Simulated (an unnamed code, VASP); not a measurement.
# CdTe: VASP beside the unnamed code

```xyz
2
Lattice="0.0000 3.2050 3.2050 3.2050 0.0000 3.2050 3.2050 3.2050 0.0000" Properties=species:S:1:pos:R:3 pbc="T T T"
Te    4.8075    4.8075    4.8075
Cd    0.0000    0.0000    0.0000
```

Alike in both runs: task relaxation of cell and atoms; functional HF; k mesh 4 × 4 × 4; occupations fermi-dirac, width 0.05 eV; no spin polarisation.

|  | VASP | unnamed code |
| --- | --- | --- |
| version | VASP 6.6.1 | unnamed code |
| potentials or method | VASP PAW PBE potentials, release 64 (Te, Cd) | unnamed-code PAW |
| plane-wave cutoff (eV) | 600 | 420 |
| valence electrons in the cell | 18 | 36 |

```tsv
	VASP	unnamed code	unnamed code less VASP
gap on the k mesh at the Fermi level, each at its own relaxed structure (eV)	6.50	6.90	+0.403
relaxed volume (Å³/atom)	37.04	38.56	+1.515
relaxed length of the cell vector where the two differ most in proportion (Å)	4.714	4.778	+0.0634
```

VASP's potentials were made for PBE, not for HF. VASP's potentials hold 18 valence electrons a cell and the unnamed code's 36, so a difference there can come from the potentials and not from the codes.

The k mesh is coarse, so the values compare programs but aren't converged. Neither program's run includes spin-orbit coupling. Noted on the unnamed code's run: the volume moved by over 15 %; the plane-wave basis is chosen anew once the cell has moved, so the energies of steps on either side of that aren't comparable.

Cost of the runs:

- unnamed code: 114 s of wall time on 2 threads of an Arm Neoverse V1, started by `dft run input.yaml --threads 2 --pin off --max-ram 5632MiB --backend cpu --events-out ev --progress --plain --runs-dir out`.

Each run was timed once on a shared host, so it is rough. The unnamed code's time covers its whole relaxation, of 7 steps. The unnamed code was a development build.
